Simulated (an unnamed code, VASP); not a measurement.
FeO in VASP and in the unnamed code

```
Fe O
1.0
     0.00000    1.98223    1.98223
     1.98223    0.00000    1.98223
     1.98223    1.98223    0.00000
Fe O
1 1
Direct
  0.00000 0.00000 0.00000
  0.50000 0.50000 0.50000
```

Alike in both runs: task single point; functional LDA; k mesh 8 × 8 × 8; no spin polarisation.

```csv
,VASP,unnamed code
version,VASP 6.6.1,unnamed code
potentials or method,"VASP PAW LDA potentials, release 64 (Fe, O), cutoff 600 eV",PAW plane waves
occupations,"fermi-dirac, width 0.1 eV",fermi-dirac
valence electrons in the cell,14,22
```

```tsv
	VASP	unnamed code	unnamed code less VASP
gap on the k mesh at the Fermi level (eV)	none	none	-
pressure (GPa)	7.7	5.3	-2.45
```

LDA's correlation is that of Perdew and Zunger in VASP and of Perdew and Wang (1992) in the unnamed code. A gap of «none» marks a metal or a gap that the smearing closes. VASP's potentials hold 14 valence electrons a cell and the unnamed code's 22, so a difference there can come from the potentials and not from the codes.
